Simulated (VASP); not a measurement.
# NaCaSc (P1) in VASP: notebook

Aim: see how the results for NaCaSc move with the level of theory and the settings. Levels: r2SCAN, revPBE. Tasks: single point.

All numbers are computed with VASP 6.6.1; they aren't measurements. Logs are shortened: lines on timing, memory, paths and dates and some standing lists are left out, and cuts for length are marked.

## (1) The cell of the first run

The typed cell holds 6 atoms: a = 4.335 Å, b = 4.269 Å, c = 8.755 Å, α = 75.86°, β = 77.40°, γ = 90.65°.

## (2) Single point, r2SCAN

Contents of POSCAR:

```
NaCaSc
1.0
   -0.0244419400      4.3339909100      0.0622380000
    4.2693461200     -0.0244419400     -0.0074397300
    2.1361195600      2.0404411900     -8.2419177400
Sc Ca Na
2 2 2
Direct
    0.4870680000      0.0045060000      0.0026390000
    0.9908110000      0.4482850000      0.0118870000
    0.3063680000      0.3471620000      0.3606270000
    0.6685960000      0.6347100000      0.6551600000
    0.1208020000      0.1572700000      0.7407500000
    0.8938010000      0.8765410000      0.2603520000
```

Contents of INCAR.step1:

```
PREC = Accurate
ENCUT = 520
ISMEAR = 0
SIGMA = 0.0258
LREAL = False
LASPH = True
NELM = 100
NBANDS = 37
GGA = PE
ALGO = Normal
EDIFF = 1E-4
LWAVE = True
LCHARG = False
```

Contents of INCAR.step2:

```
PREC = Accurate
ENCUT = 520
EDIFF = 1E-6
ISMEAR = 0
SIGMA = 0.0258
LREAL = False
LASPH = True
NELM = 100
ALGO = Normal
ISIF = 2
LWAVE = False
LCHARG = False
METAGGA = R2SCAN
LMIXTAU = True
NBANDS = 37
ISTART = 1
```

Contents of KPOINTS:

```
Automatic mesh
0
Gamma
  4 4 2
  0.5 0.5 0
```

Potentials or basis: VASP PAW PBE potentials, release 64 (Sc_sv, Ca_sv, Na_pv).

The run is started by

```bash
$ cat potpaw_PBE.64/Sc_sv/POTCAR potpaw_PBE.64/Ca_sv/POTCAR potpaw_PBE.64/Na_pv/POTCAR > POTCAR
$ cp INCAR.step1 INCAR
$ mpirun -np 1 vasp_std > vasp.out
$ cp INCAR.step2 INCAR
$ mpirun -np 1 vasp_std > vasp.out
```

OUTCAR:

```text
PREC = Accurate
   ENCUT = 520
   EDIFF = 1E-6
   ISMEAR = 0
   LREAL = False
   LASPH = True
   NELM = 100
   ISIF = 2
   METAGGA = R2SCAN
   ISTART = 1

 ion  position               nearest neighbor table
   1  0.487  0.005  0.003-   2 2.88   2 2.90   6 2.97   5 3.01   6 3.11   2 3.16   2 3.24
   2  0.991  0.448  0.012-   6 2.80   1 2.88   5 2.89   1 2.90   1 3.16   1 3.24
   3  0.306  0.347  0.361-   6 2.98
   4  0.669  0.635  0.655-   5 2.92   5 2.95
   5  0.121  0.157  0.741-   2 2.89   4 2.92   4 2.95   1 3.01
   6  0.894  0.877  0.260-   2 2.80   1 2.97   3 2.98   1 3.11

  LATTYP: Found a triclinic cell.
 ALAT       =    10.6321387797
 B/A-ratio  =     0.4015582053
 C/A-ratio  =     0.4076796563
 COS(alpha) =     0.0113880415
 COS(beta)  =     0.1887720146
 COS(gamma) =     0.6019563131

  Lattice vectors:

 A1 = (  -6.4025726800,   2.0893250700,  -8.2270382800)
 A2 = (  -4.2693461200,   0.0244419400,   0.0074397300)
 A3 = (  -0.0244419400,   4.3339909100,   0.0622380000)

Analysis of symmetry for initial positions (statically):
=====================================================================
 Subroutine PRICEL returns:
 Original cell was already a primitive cell.

 Routine SETGRP: Setting up the symmetry group for a
 triclinic supercell.

 Subroutine GETGRP returns: Found  1 space group operations
 (whereof  1 operations were pure point group operations)
 out of a pool of  2 trial point group operations.

The static configuration has the point symmetry C_1 .

Analysis of symmetry for dynamics (positions and initial velocities):
=====================================================================
 Subroutine PRICEL returns:
 Original cell was already a primitive cell.

 Routine SETGRP: Setting up the symmetry group for a
 triclinic supercell.

 Subroutine GETGRP returns: Found  1 space group operations
 (whereof  1 operations were pure point group operations)
 out of a pool of  2 trial point group operations.

The dynamic configuration has the point symmetry C_1 .

 Subroutine INISYM returns: Found  1 space group operations
 (whereof  1 operations are pure point group operations),
 and found     1 'primitive' translations

----------------------------------------------------------------------------------------

                                     Primitive cell

  volume of cell :     152.9740

  direct lattice vectors                    reciprocal lattice vectors
    -0.024441940  4.333990910  0.062238000     0.001416115  0.229919524  0.057287912
     4.269346120 -0.024441940 -0.007439730     0.234336498  0.000447793  0.060845605
     2.136119560  2.040441190 -8.241917740    -0.000200835  0.001735810 -0.120953305

  length of vectors
     4.334506683  4.269422566  8.755319244     0.236953366  0.242107378  0.120965926

  position of ions in fractional coordinates (direct lattice)
     0.487068000  0.004506000  0.002639000
     0.990811000  0.448285000  0.011887000
     0.306368000  0.347162000  0.360627000
     0.668596000  0.634710000  0.655160000
     0.120802000  0.157270000  0.740750000
     0.893801000  0.876541000  0.260352000

  ion indices of the primitive-cell ions
   primitive index   ion index
                 1           1
                 2           2
                 3           3
                 4           4
                 5           5
                 6           6

----------------------------------------------------------------------------------------

 KPOINTS: Automatic mesh

Automatic generation of k-mesh.
 Grid dimensions read from file:
 generate k-points for:    4    4    2

 Generating k-lattice:

  Cartesian coordinates                     Fractional coordinates (reciprocal lattice)
     0.000354029  0.057479881  0.014321978     0.250000000  0.000000000  0.000000000
     0.058584125  0.000111948  0.015211401    -0.000000000  0.250000000  0.000000000
    -0.000100417  0.000867905 -0.060476652    -0.000000000  0.000000000  0.500000000

  Length of vectors
     0.059238342  0.060526845  0.060482963

  Shift w.r.t. Gamma in fractional coordinates (k-lattice)
     0.500000000  0.500000000  0.000000000

 Subroutine IBZKPT returns following result:
 ===========================================

 Found     16 irreducible k-points:

 Following reciprocal coordinates:
            Coordinates               Weight
  0.125000  0.125000 -0.000000      2.000000
  0.375000  0.125000 -0.000000      2.000000
 -0.375000  0.125000  0.000000      2.000000
 -0.125000  0.125000 -0.000000      2.000000
  0.125000  0.375000 -0.000000      2.000000
  0.375000  0.375000 -0.000000      2.000000
[... 8 lines left out ...]
 -0.375000  0.375000  0.500000      2.000000
 -0.125000  0.375000  0.500000      2.000000
   k-points           NKPTS =     16   k-points in BZ     NKDIM =     16   number of bands    NBANDS=     37
   number of dos      NEDOS =    301   number of ions     NIONS =      6
   total plane-waves  NPLWV =  71680
   dimension x,y,z NGX =    32 NGY =   32 NGZ =   70
   dimension x,y,z NGXF=    64 NGYF=   64 NGZF=  140
   ions per type =               2   2   2
   NGX,Y,Z   is equivalent  to a cutoff of  12.27, 12.46, 13.29 a.u.
   NGXF,Y,Z  is equivalent  to a cutoff of  24.55, 24.92, 26.58 a.u.
 SYSTEM =  unknown system
   PREC   = accura    normal or accurate (medium, high low for compatibility)
   ISTART =      1    job   : 0-new  1-cont  2-samecut
   ICHARG =      0    charge: 1-file 2-atom 10-const
   ISPIN  =      1    spin polarized calculation?
   LNONCOLLINEAR =      F non collinear calculations
   LSORBIT =      F    spin-orbit coupling
   LASPH  =      T    aspherical Exc in radial PAW
   ENCUT  =  520.0 eV  38.22 Ry    6.18 a.u.   8.06  7.94 16.28*2*pi/ulx,y,z
   NELM   =    100;   NELMIN=  2; NELMDL=  0     # of ELM steps
   EDIFF  = 0.1E-05   stopping-criterion for ELM
   LREAL  =      F    real-space projection
   EDIFFG = 0.1E-04   stopping-criterion for IOM
   NSW    =      0    number of steps for IOM
   IBRION =     -1    ionic relax: 0-MD 1-quasi-New 2-CG
   NFREE  =      0    steps in history (QN), initial steepest desc. (CG)
   ISIF   =      2    stress and relaxation
   ISYM   =      2    0-nonsym 1-usesym 2-fastsym
   POTIM  = 0.5000    time-step for ionic-motion
   TEBEG  =    0.0;   TEEND  =   0.0 temperature during run
   PSTRESS=    0.0 pullay stress
   NELECT =      56.0000    total number of electrons
   NUPDOWN=      -1.0000    fix difference up-down
   EMIN   =  10.00;   EMAX   =-10.00  energy-range for DOS
   EFERMI =   0.00;   METHOD = LEGACY
   ISMEAR =     0;   SIGMA  =   0.03  broadening in eV -4-tet -1-fermi 0-gaus
   EFERMI_NEDOS =   21; number of points for ismear=-14 and -15
   IALGO  =     38    algorithm
   IMIX   =      4    mixing-type and parameters
     AMIX     =   0.40;   BMIX     =  1.00
     AMIX_MAG =   1.60;   BMIX_MAG =  1.00
  volume/ion in A,a.u.               =      25.50       172.05
  Fermi-wavevector in a.u.,A,eV,Ry     =   1.171112  2.213080 18.660425  1.371503
  Thomas-Fermi vector in A             =   2.307560
   LORBIT       =      0    0 simple, 1 ext, 2 COOP (PROOUT), +10 PAW based schemes
   METAGGA = R2SCAN    functional components
   LHFCALC =     F    Hartree Fock is set to
   AEXX    =    0.0000 exact exchange contribution
   IVDW    =     0    specifies the selected vdW correction
   LEPSILON=     F    determine dielectric tensor
   LRPA    =     F    only Hartree local field effects (RPA)
 non-spin polarized calculation
 Gauss-broadening in eV      SIGMA  =   0.03
  energy-cutoff  :      520.00
  volume of cell :      152.97
 maximum number of plane-waves:      4143
   NGX = 17   NGY = 15   NGZ = 33

 number of electron      56.0000014 magnetization

 Free energy of the ion-electron system (eV)
  ---------------------------------------------------
  ext. energy  EPLUGINS =         0.00000000
  ---------------------------------------------------
  free energy    TOTEN  =       -40.22062603 eV

  energy without entropy =      -40.21878807  energy(sigma->0) =      -40.21970705

 E-fermi :   3.3643     XC(G=0):  -9.5670

 val. band max:        3.3527740978   @ k =   0.1250   0.1250   0.5000
 cond. band min:       3.3773017306   @ k =  -0.1250   0.1250   0.5000
 fundamental gap:      0.0245276329
 Fermi energy:         3.3643174851

 k-point     1 :       0.1250    0.1250   -0.0000
  band No.  band energies     occupation
      1     -48.5171      2.00000
      2     -48.4227      2.00000
      3     -39.9888      2.00000
      4     -39.9746      2.00000
      5     -26.3810      2.00000
      6     -26.3317      2.00000
[... 29 lines left out ...]
     36       5.6929      0.00000
     37       5.9205      0.00000

 k-point     2 :       0.3750    0.1250   -0.0000
  band No.  band energies     occupation
      1     -48.4892      2.00000
      2     -48.4502      2.00000
      3     -39.9862      2.00000
      4     -39.9756      2.00000
      5     -26.3656      2.00000
      6     -26.2824      2.00000
[... 29 lines left out ...]
     36       5.3992      0.00000
     37       5.5528      0.00000

 k-point     3 :      -0.3750    0.1250    0.0000
  band No.  band energies     occupation
      1     -48.4908      2.00000
      2     -48.4487      2.00000
      3     -39.9862      2.00000
      4     -39.9755      2.00000
      5     -26.3680      2.00000
      6     -26.2981      2.00000
[... 29 lines left out ...]
     36       5.4028      0.00000
     37       5.7198      0.00000
[... 441 lines left out ...]
 k-point    15 :      -0.3750    0.3750    0.5000
  band No.  band energies     occupation
      1     -48.4840      2.00000
      2     -48.4546      2.00000
      3     -39.9848      2.00000
      4     -39.9746      2.00000
      5     -26.4431      2.00000
      6     -26.3783      2.00000
[... 29 lines left out ...]
     36       4.8123      0.00000
     37       5.6082      0.00000

 k-point    16 :      -0.1250    0.3750    0.5000
  band No.  band energies     occupation
      1     -48.5013      2.00000
      2     -48.4379      2.00000
      3     -39.9865      2.00000
      4     -39.9748      2.00000
      5     -26.3612      2.00000
      6     -26.2860      2.00000
[... 29 lines left out ...]
     36       5.4183      0.00000
     37       5.4961      0.00000

------------------------ aborting loop because EDIFF is reached ----------------------------------------

  FORCE on cell =-STRESS in cart. coord.  units (eV):
  Direction    XX          YY          ZZ          XY          YZ          ZX
  --------------------------------------------------------------------------------------
  -------------------------------------------------------------------------------------
  Total        8.0182672      9.9254144     10.0506446      0.3229550     -0.5368323      0.4935038
  in kB       83.9795428    103.9541017    105.2657035      3.3824784     -5.6225277      5.1687260
  external PRESSURE =      97.7331160 kB  Pullay stress =       0.0000000 kB

 VOLUME and BASIS-vectors are now :
 -----------------------------------------------------------------------------
  energy-cutoff  :      520.00
  volume of cell :      152.97
      direct lattice vectors                 reciprocal lattice vectors
    -0.024441940  4.333990910  0.062238000     0.001416115  0.229919524  0.057287912
     4.269346120 -0.024441940 -0.007439730     0.234336498  0.000447793  0.060845605
     2.136119560  2.040441190 -8.241917740    -0.000200835  0.001735810 -0.120953305

 POSITION                                       TOTAL-FORCE (eV/Angst)
 -----------------------------------------------------------------------------------
      0.01297      2.11622      0.00853        -0.870949      0.355928      0.021051
      1.91506      4.30746     -0.03964         1.468676     -0.211132      0.275989
      2.24501      2.05515     -2.95577        -0.431642      0.464016      0.082290
      4.09295      4.21899     -5.36288         0.963912     -0.121778      0.128689
      2.25082      2.03117     -6.09885        -0.952403     -0.029550      0.474827
      4.27655      4.38353     -2.09669        -0.177593     -0.457484     -0.982847
 -----------------------------------------------------------------------------------
    total drift:                               -0.005838      0.002439     -0.005038

  FREE ENERGIE OF THE ION-ELECTRON SYSTEM (eV)
  ---------------------------------------------------
  free  energy   TOTEN  =       -40.2206260258 eV

  energy  without entropy=      -40.2187880715  energy(sigma->0) =      -40.21970705
```

Wall time 9.4 min (1 thread of AMD EPYC 7R43 (Zen 3), shared host); peak memory 0.28 GiB.

Results:

```
Free energy            : -40.2206 eV
Pressure               : 9.8 GPa
Largest force          : 1.509 eV/Å
Band gap on the k mesh : zero (band 28 reaches 3.43 eV, above the bottom of band 29 at 3.26 eV)
```

Forces on the atoms (eV/Å):
```
Sc  -0.871  0.356  0.021
Sc   1.469 -0.211  0.276
Ca  -0.432  0.464  0.082
Ca   0.964 -0.122  0.129
Na  -0.952 -0.030  0.475
Na  -0.178 -0.457 -0.983
```

Caveat: the k points lie up to 0.38 Å⁻¹ apart; the PAW data sets were made with another functional, which shifts forces and pressure a little.

## (3) Single point, revPBE

Contents of INCAR:

```
SYSTEM = NaCaSc
ALGO     = Normal         ! electronic algorithm
EDIFF    = 1E-7           ! SCF threshold, eV
ENCUT    = 520            ! plane-wave cutoff, eV
GGA      = RE             ! functional
ISIF     = 2              ! what is computed and relaxed
ISMEAR   = -1             ! smearing method
LASPH    = .TRUE.         ! aspherical terms in the spheres
LCHARG   = .FALSE.        ! write CHGCAR
LREAL    = .FALSE.        ! projectors in reciprocal space
LWAVE    = .FALSE.        ! write WAVECAR
NBANDS   = 37             ! bands
NELM     = 100            ! most SCF steps
PREC     = Accurate       ! precision mode
SIGMA    = 0.01           ! smearing width, eV
```

KPOINTS is that of step 2.

POSCAR is that of step 2.

Potentials or basis: VASP PAW PBE potentials, release 64 (Sc_sv, Ca_sv, Na_pv).

The run is started by

```bash
$ cat potpaw_PBE.64/Sc_sv/POTCAR potpaw_PBE.64/Ca_sv/POTCAR potpaw_PBE.64/Na_pv/POTCAR > POTCAR
$ mpirun -np 1 vasp_std > vasp.out
```

Run time: 2.9 min. Hardware: 1 thread of AMD EPYC 7R43 (Zen 3), shared host; peak memory 0.26 GiB.

It converged, with:

```
Free energy            : -14.1229 eV
Pressure               : 10.5 GPa
Largest force          : 1.601 eV/Å
Band gap on the k mesh : zero (band 28 reaches 3.41 eV, above the bottom of band 29 at 3.36 eV)
```

Forces in eV/Å, atoms in the order of the input:
```
Sc  -0.948  0.365  0.033
Sc   1.566 -0.217  0.252
Ca  -0.415  0.470  0.088
Ca   0.949 -0.124  0.123
Na  -0.976 -0.026  0.382
Na  -0.175 -0.468 -0.878
```

Stress tensor (GPa, compression positive):
```
 9.56 -0.06  0.59
-0.06 11.05 -0.47
 0.59 -0.47 10.85
```

Levels at points of the mesh, in eV from the Fermi level:
```csv
k point,band 25,band 26,band 27,band 28,band 29,band 30,band 31,band 32
"(0.12, 0.12, 0.00)",-1.81,-1.19,-0.03,0.00,0.09,0.29,0.42,0.67
```

Caveat: the k points lie up to 0.38 Å⁻¹ apart; the PAW data sets were made with another functional, which shifts forces and pressure a little.
